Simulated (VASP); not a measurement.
Write the native input for VASP 6.6.1 that does the following.

| Property | Result |
| --- | --- |
| Task | single point |
| Functional | PBE |
| Potentials or basis | VASP PAW PBE potentials, release 64 (Li_sv, Zn, O) |
| Cutoff | 520 eV |
| k mesh | 4 × 4 × 4 |
| Occupations | gaussian, width 0.1 eV |
| Spin | no spin polarisation |
| Dipole correction | no |
| Further INCAR settings | ALGO = Normal; EDIFF = 1e-07; NBANDS = 41 |

The structure of Li2ZnO2 lies in POSCAR:

```
Li2ZnO2
1.0
    4.8207844596      0.6535881971     -0.3363958111
    0.6447068912      5.1843092527     -0.6484707591
   -0.3309717611     -0.6495675306      4.8214436064
Li Zn O
4 2 4
Direct
    0.0935805962     -0.0103720175      0.5128194217
    0.5871337848      0.9896418159      0.0064740353
    0.5557757725      0.1085381039      0.5442050741
    0.1913050701      0.5896842363      0.9087803580
    0.0600508880      0.1247408484      0.0398729507
    0.6871894223      0.6004939660      0.4129280057
    0.8768371468      0.8309452108      0.7202068264
    0.2820407294      0.2165008648      0.8178817809
    0.3798195238      0.8309345902      0.2231601065
    0.7862670663      0.2188923814      0.3136714406
```

The input as run:

INCAR

```
PREC = Accurate
ENCUT = 520
EDIFF = 1E-7
ISMEAR = 0
SIGMA = 0.1
LREAL = False
LASPH = True
NELM = 80
ALGO = Normal
ISIF = 2
LWAVE = False
LCHARG = False
GGA = PE
NBANDS = 41
```

KPOINTS

```
Automatic mesh
0
Gamma
  4 4 4
```

Potentials or basis: VASP PAW PBE potentials, release 64 (Li_sv, Zn, O).

Run with:

```sh
$ cat potpaw_PBE.64/Li_sv/POTCAR potpaw_PBE.64/Zn/POTCAR potpaw_PBE.64/O/POTCAR > POTCAR
$ mpirun -np 1 vasp_std > vasp.out
```

Results of the run:

* Largest force: 0.122 eV/Å
* Band gap on the k mesh: 1.85 eV

Run time: 2 min on 1 thread of AMD EPYC 9R45 96-Core Processor (Zen 5) (shared host), peak memory 0.27 GiB.
